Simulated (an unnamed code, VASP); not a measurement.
# C in VASP and in the unnamed code

File INCAR:

```
SYSTEM = C
  PREC = Accurate
  ENCUT = 600
  EDIFF = 1E-6
  ISMEAR = 0
  SIGMA = 0.1
  LREAL = .False.
  LASPH = .True.
  NELM = 80
  ALGO = Normal
  ISIF = 3
  LWAVE = .False.
  LCHARG = .False.
  GGA = PE
  IBRION = 2
  NSW = 80
  EDIFFG = -0.05
```

KPOINTS

```
Automatic mesh
0
Gamma
  8 8 8
  0 0 0
```

Contents of POSCAR:

```
C
1.0
    0.0000000000      2.2589656651      2.2589656651
    2.2589656651      0.0000000000      2.2589656651
    2.2589656651      2.2589656651      0.0000000000
C
2
Direct
    0.0000000000      0.0000000000      0.0000000000
    0.2500000000      0.2500000000      0.2500000000
```

Input for the unnamed code:

```yaml
crystal:
  lattice:
    - [0.0, 2.2589656651, 2.2589656651]
    - [2.2589656651, 0.0, 2.2589656651]
    - [2.2589656651, 2.2589656651, 0.0]
  atoms:
    - { symbol: C, position: [0.0, 0.0, 0.0] }
    - { symbol: C, position: [0.25, 0.25, 0.25] }
basis:
  ecutwfc: 420
kpoints:
  mp_grid: { grid: [8, 8, 8] }
hamiltonian:
  xc: pbe
scf:
  occupations: { method: gaussian, width: 0.1 }
output:
  forces: true
  stress: true
  eigenvalues: true
relax:
  adjacent_minimum: "off"
  f_tol: 0.05
  max_steps: 60
  cell: { stress_tol: 0.5 }
```

Alike in both runs: task relaxation of cell and atoms; functional PBE; k mesh 8 × 8 × 8; occupations gaussian, width 0.1 eV; no spin polarisation.

|  | VASP | unnamed code |
| --- | --- | --- |
| version | VASP 6.6.1 | unnamed code |
| potentials or method | VASP PAW PBE potentials, release 64 (C), cutoff 600 eV | scalar-relativistic, plane waves, PAW |
| valence electrons in the cell | 8 | 8 |

The unnamed code gave:

* gap on the k mesh at the Fermi level, each at its own relaxed structure (eV): 4.13
* relaxed volume (Å³/atom): 5.70
* relaxed cell length with the largest relative difference (Å): 2.526

Which values does VASP return?

gap on the k mesh at the Fermi level, each at its own relaxed structure (eV): 4.12; relaxed volume (Å³/atom): 5.70; relaxed cell length with the largest relative difference (Å): 2.526.

Noted on VASP's run: the volume moved by over 15 %.

Time and hardware:

|  | VASP | unnamed code |
| --- | --- | --- |
| wall time | not given | 4.8 s |
| run on | 1 core | 1 thread |
| processor | Intel Xeon 8259CL | Arm Neoverse V1 |
| launch command | `mpirun -np 1 vasp_std > vasp.out` | `dft run input.yaml --threads 1 --pin off --max-ram 2560MiB --backend cpu --events-out ev --progress --plain --runs-dir out` |

Each time is that of a single run on a host shared with other jobs, which can slow it. The unnamed code's time covers its whole relaxation, of 10 steps. The unnamed code was a development build. These times show the scale of the cost.
